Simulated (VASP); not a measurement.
# Cs (P6/mmm) in VASP: a series of runs

Cs is run at these levels: RPBE; tasks: single point.

Everything below comes from runs of VASP 6.6.1. Logs are shortened: lines on timing, memory, paths and dates and some standing lists are left out, and cuts for length are marked.

### Step 1. The cell of the first run

The structure is hexagonal, space group P6/mmm (No. 191). Conventional cell: a = 8.746 Å, b = 8.746 Å, c = 5.257 Å, α = 90.00°, β = 90.00°, γ = 120.00°.

This isn't the form of Cs at room conditions, which is bcc.

### Step 2. Single point, RPBE (116.08 Å³/atom)

INCAR reads:

```
PREC     = Accurate       # precision mode
ENCUT    = 520            # plane-wave cutoff, eV
EDIFF    = 1E-7           # SCF threshold, eV
ISMEAR   = -1             # smearing method
SIGMA    = 0.1            # smearing width, eV
LREAL    = False          # projectors in reciprocal space
LASPH    = True           # aspherical terms in the spheres
NELM     = 100            # most SCF steps
ALGO     = Normal         # electronic algorithm
ISIF     = 2              # what is computed and relaxed
LWAVE    = False          # write WAVECAR
LCHARG   = False          # write CHGCAR
GGA      = RP             # functional
NBANDS   = 20             # bands
```

KPOINTS reads:

```
Automatic mesh
0
Gamma
  5 5 7
```

POSCAR reads:

```
Cs
1.0
    8.7460744653      0.0000000000      0.0000000000
   -4.3730372327      7.5743226703      0.0000000000
    0.0000000000      0.0000000000      5.2567062190
Cs
3
Direct
    0.0000000000      0.0000000000      0.0000000000
    0.3333333333      0.6666666667      0.5000000000
    0.6666666667      0.3333333333      0.5000000000
```

Potentials or basis: VASP PAW PBE potentials, release 64 (Cs_sv).

Run with:

```bash
$ cat potpaw_PBE.64/Cs_sv/POTCAR > POTCAR
$ mpirun -np 1 vasp_std > vasp.out
```

OUTCAR:

```text
PREC = Accurate
   ENCUT = 520
   EDIFF = 1E-7
   ISMEAR = -1
   LREAL = False
   LASPH = True
   NELM = 100
   ISIF = 2
   GGA = RP

 ion  position               nearest neighbor table
   1  0.000  0.000  0.000-
   2  0.333  0.667  0.500-
   3  0.667  0.333  0.500-

  LATTYP: Found a hexagonal cell.
 ALAT       =     8.7460744653
 C/A-ratio  =     0.6010360694

  Lattice vectors:

 A1 = (   8.7460744653,   0.0000000000,   0.0000000000)
 A2 = (  -4.3730372327,   7.5743226703,   0.0000000000)
 A3 = (   0.0000000000,   0.0000000000,   5.2567062190)

Analysis of symmetry for initial positions (statically):
=====================================================================
 Subroutine PRICEL returns:
 Original cell was already a primitive cell.

 Routine SETGRP: Setting up the symmetry group for a
 hexagonal supercell.

 Subroutine GETGRP returns: Found 24 space group operations
 (whereof 24 operations were pure point group operations)
 out of a pool of 24 trial point group operations.

The static configuration has the point symmetry D_6h.

Analysis of symmetry for dynamics (positions and initial velocities):
=====================================================================
 Subroutine PRICEL returns:
 Original cell was already a primitive cell.

 Routine SETGRP: Setting up the symmetry group for a
 hexagonal supercell.

 Subroutine GETGRP returns: Found 24 space group operations
 (whereof 24 operations were pure point group operations)
 out of a pool of 24 trial point group operations.

The dynamic configuration has the point symmetry D_6h.

 Subroutine INISYM returns: Found 24 space group operations
 (whereof 24 operations are pure point group operations),
 and found     1 'primitive' translations

----------------------------------------------------------------------------------------

                                     Primitive cell

  volume of cell :     348.2336

  direct lattice vectors                    reciprocal lattice vectors
     8.746074465  0.000000000  0.000000000     0.114337010  0.066012503  0.000000000
    -4.373037233  7.574322670  0.000000000     0.000000000  0.132025007  0.000000000
     0.000000000  0.000000000  5.256706219     0.000000000  0.000000000  0.190233191

  length of vectors
     8.746074465  8.746074465  5.256706219     0.132025007  0.132025007  0.190233191

  position of ions in fractional coordinates (direct lattice)
     0.000000000  0.000000000  0.000000000
     0.333333333  0.666666667  0.500000000
     0.666666667  0.333333333  0.500000000

  ion indices of the primitive-cell ions
   primitive index   ion index
                 1           1
                 2           2
                 3           3

----------------------------------------------------------------------------------------

 KPOINTS: Automatic mesh

Automatic generation of k-mesh.
 Grid dimensions read from file:
 generate k-points for:    5    5    7

 Generating k-lattice:

  Cartesian coordinates                     Fractional coordinates (reciprocal lattice)
     0.022867402  0.013202501  0.000000000     0.200000000  0.000000000  0.000000000
     0.000000000  0.026405001  0.000000000     0.000000000  0.200000000  0.000000000
     0.000000000  0.000000000  0.027176170     0.000000000  0.000000000  0.142857143

  Length of vectors
     0.026405001  0.026405001  0.027176170

  Shift w.r.t. Gamma in fractional coordinates (k-lattice)
     0.000000000  0.000000000  0.000000000

 Subroutine IBZKPT returns following result:
 ===========================================

 Found     20 irreducible k-points:

 Following reciprocal coordinates:
            Coordinates               Weight
  0.000000  0.000000  0.000000      1.000000
  0.200000  0.000000  0.000000      6.000000
  0.400000  0.000000  0.000000      6.000000
  0.200000  0.200000  0.000000      6.000000
  0.400000  0.200000  0.000000      6.000000
  0.000000  0.000000  0.142857      2.000000
[... 12 lines left out ...]
  0.200000  0.200000  0.428571     12.000000
  0.400000  0.200000  0.428571     12.000000
   k-points           NKPTS =     20   k-points in BZ     NKDIM =     20   number of bands    NBANDS=     20
   number of dos      NEDOS =    301   number of ions     NIONS =      3
   total plane-waves  NPLWV = 196000
   dimension x,y,z NGX =    70 NGY =   70 NGZ =   40
   dimension x,y,z NGXF=   140 NGYF=  140 NGZF=   80
   ions per type =               3
   NGX,Y,Z   is equivalent  to a cutoff of  13.31, 13.31, 12.65 a.u.
   NGXF,Y,Z  is equivalent  to a cutoff of  26.61, 26.61, 25.30 a.u.
 SYSTEM =  unknown system
   PREC   = accura    normal or accurate (medium, high low for compatibility)
   ISTART =      0    job   : 0-new  1-cont  2-samecut
   ICHARG =      2    charge: 1-file 2-atom 10-const
   ISPIN  =      1    spin polarized calculation?
   LNONCOLLINEAR =      F non collinear calculations
   LSORBIT =      F    spin-orbit coupling
   LASPH  =      T    aspherical Exc in radial PAW
   ENCUT  =  520.0 eV  38.22 Ry    6.18 a.u.  16.26 16.26  9.77*2*pi/ulx,y,z
   NELM   =    100;   NELMIN=  2; NELMDL= -5     # of ELM steps
   EDIFF  = 0.1E-06   stopping-criterion for ELM
   LREAL  =      F    real-space projection
   EDIFFG = 0.1E-05   stopping-criterion for IOM
   NSW    =      0    number of steps for IOM
   IBRION =     -1    ionic relax: 0-MD 1-quasi-New 2-CG
   NFREE  =      0    steps in history (QN), initial steepest desc. (CG)
   ISIF   =      2    stress and relaxation
   ISYM   =      2    0-nonsym 1-usesym 2-fastsym
   POTIM  = 0.5000    time-step for ionic-motion
   TEBEG  =    0.0;   TEEND  =   0.0 temperature during run
   PSTRESS=    0.0 pullay stress
   NELECT =      27.0000    total number of electrons
   NUPDOWN=      -1.0000    fix difference up-down
   EMIN   =  10.00;   EMAX   =-10.00  energy-range for DOS
   EFERMI =   0.00;   METHOD = LEGACY
   ISMEAR =    -1;   SIGMA  =   0.10  broadening in eV -4-tet -1-fermi 0-gaus
   EFERMI_NEDOS =   21; number of points for ismear=-14 and -15
   IALGO  =     38    algorithm
   IMIX   =      4    mixing-type and parameters
     AMIX     =   0.40;   BMIX     =  1.00
     AMIX_MAG =   1.60;   BMIX_MAG =  1.00
  volume/ion in A,a.u.               =     116.08       783.33
  Fermi-wavevector in a.u.,A,eV,Ry     =   0.698081  1.319182  6.630353  0.487317
  Thomas-Fermi vector in A             =   1.781586
   LORBIT       =      0    0 simple, 1 ext, 2 COOP (PROOUT), +10 PAW based schemes
   GGA     = RP    functional components
   LHFCALC =     F    Hartree Fock is set to
   AEXX    =    0.0000 exact exchange contribution
   IVDW    =     0    specifies the selected vdW correction
   LEPSILON=     F    determine dielectric tensor
   LRPA    =     F    only Hartree local field effects (RPA)
 non-spin polarized calculation
  energy-cutoff  :      520.00
  volume of cell :      348.23
 maximum number of plane-waves:      9434
 NGX is ok and might be reduce to    70

 number of electron      26.9999996 magnetization

 Free energy of the ion-electron system (eV)
  ---------------------------------------------------
  ext. energy  EPLUGINS =         0.00000000
  ---------------------------------------------------
  free energy    TOTEN  =        -2.21662887 eV

  energy without entropy =       -2.09789552  energy(sigma->0) =       -2.15726220

 E-fermi :   0.5655     XC(G=0):  -5.2422

 val. band max:        0.5468478006   @ k =   0.2000   0.2000   0.1429
 cond. band min:       0.5712148915   @ k =   0.2000   0.2000   0.1429
 fundamental gap:      0.0243670909
 Fermi energy:         0.5655231241

 k-point     1 :       0.0000    0.0000    0.0000
  band No.  band energies     occupation
      1     -23.3959      2.00000
      2     -23.3872      2.00000
      3     -23.2883      2.00000
      4     -10.2682      2.00000
      5     -10.2682      2.00000
      6     -10.1850      2.00000
[... 12 lines left out ...]
     19       1.6376      0.00004
     20       2.8078      0.00000

 k-point     2 :       0.2000    0.0000    0.0000
  band No.  band energies     occupation
      1     -23.3952      2.00000
      2     -23.3879      2.00000
      3     -23.2883      2.00000
      4     -10.2744      2.00000
      5     -10.2644      2.00000
      6     -10.1826      2.00000
[... 12 lines left out ...]
     19       2.1486      0.00000
     20       2.8224      0.00000

 k-point     3 :       0.4000    0.0000    0.0000
  band No.  band energies     occupation
      1     -23.3935      2.00000
      2     -23.3896      2.00000
      3     -23.2884      2.00000
      4     -10.2829      2.00000
      5     -10.2496      2.00000
      6     -10.1941      2.00000
[... 12 lines left out ...]
     19       2.3889      0.00000
     20       2.4232      0.00000

 k-point     4 :       0.2000    0.2000    0.0000
  band No.  band energies     occupation
      1     -23.3939      2.00000
      2     -23.3892      2.00000
      3     -23.2884      2.00000
      4     -10.2792      2.00000
      5     -10.2555      2.00000
      6     -10.1921      2.00000
[... 12 lines left out ...]
     19       2.3944      0.00000
     20       2.5380      0.00000

 k-point     5 :       0.4000    0.2000    0.0000
  band No.  band energies     occupation
      1     -23.3924      2.00000
      2     -23.3906      2.00000
      3     -23.2884      2.00000
      4     -10.2814      2.00000
      5     -10.2399      2.00000
      6     -10.2119      2.00000
[... 12 lines left out ...]
     19       2.3425      0.00000
     20       2.3561      0.00000
[... 261 lines left out ...]
      6     -10.2513      2.00000
[... 12 lines left out ...]
     19       2.3488      0.00000
     20       2.5033      0.00000

 k-point    18 :       0.4000    0.0000    0.4286
  band No.  band energies     occupation
      1     -23.3903      2.00000
      2     -23.3865      2.00000
      3     -23.2852      2.00000
      4     -10.2643      2.00000
      5     -10.2625      2.00000
      6     -10.2468      2.00000
[... 12 lines left out ...]
     19       1.8987      0.00000
     20       2.5098      0.00000

 k-point    19 :       0.2000    0.2000    0.4286
  band No.  band energies     occupation
      1     -23.3907      2.00000
      2     -23.3861      2.00000
      3     -23.2852      2.00000
      4     -10.2680      2.00000
      5     -10.2627      2.00000
      6     -10.2460      2.00000
[... 12 lines left out ...]
     19       2.1638      0.00000
     20       2.3857      0.00000

 k-point    20 :       0.4000    0.2000    0.4286
  band No.  band energies     occupation
      1     -23.3893      2.00000
      2     -23.3875      2.00000
      3     -23.2852      2.00000
      4     -10.2734      2.00000
      5     -10.2591      2.00000
      6     -10.2511      2.00000
[... 12 lines left out ...]
     19       2.1364      0.00000
     20       2.5246      0.00000

------------------------ aborting loop because EDIFF is reached ----------------------------------------

  FORCE on cell =-STRESS in cart. coord.  units (eV):
  Direction    XX          YY          ZZ          XY          YZ          ZX
  --------------------------------------------------------------------------------------
  -------------------------------------------------------------------------------------
  Total        0.5909473      0.5909473      0.5350483     -0.0000000      0.0000000     -0.0000000
  in kB        2.7188716      2.7188716      2.4616873     -0.0000000      0.0000000     -0.0000000
  external PRESSURE =       2.6331435 kB  Pullay stress =       0.0000000 kB

 VOLUME and BASIS-vectors are now :
 -----------------------------------------------------------------------------
  energy-cutoff  :      520.00
  volume of cell :      348.23
      direct lattice vectors                 reciprocal lattice vectors
     8.746074465  0.000000000  0.000000000     0.114337010  0.066012503  0.000000000
    -4.373037233  7.574322670  0.000000000     0.000000000  0.132025007  0.000000000
     0.000000000  0.000000000  5.256706219     0.000000000  0.000000000  0.190233191

 POSITION                                       TOTAL-FORCE (eV/Angst)
 -----------------------------------------------------------------------------------
      0.00000      0.00000      0.00000         0.000000      0.000000      0.000000
     -0.00000      5.04955      2.62835         0.000000     -0.000000      0.000000
      4.37304      2.52477      2.62835        -0.000000      0.000000      0.000000
 -----------------------------------------------------------------------------------
    total drift:                                0.000000     -0.000000     -0.000000

  FREE ENERGIE OF THE ION-ELECTRON SYSTEM (eV)
  ---------------------------------------------------
  free  energy   TOTEN  =        -2.2166288742 eV

  energy  without entropy=       -2.0978955177  energy(sigma->0) =       -2.15726220
```

Run time: 2.2 min. Hardware: 1 thread of Intel Xeon Platinum 8488C (Sapphire Rapids), shared host; peak memory 0.47 GiB.

Results:

```yaml
Free_energy: -2.2166 eV
Pressure: 0.3 GPa
Band_gap_on_the_k_mesh: zero (an odd number of electrons rules out a gap without spin polarisation)
```

Caveat: the PAW data sets were made with another functional, which shifts forces and pressure a little; spin-orbit coupling is left out, which moves the levels of the heavy elements.

(Part 1 of 2 ends here.)

The gap in the log of VASP goes by the Fermi energy; the results here count the filled bands.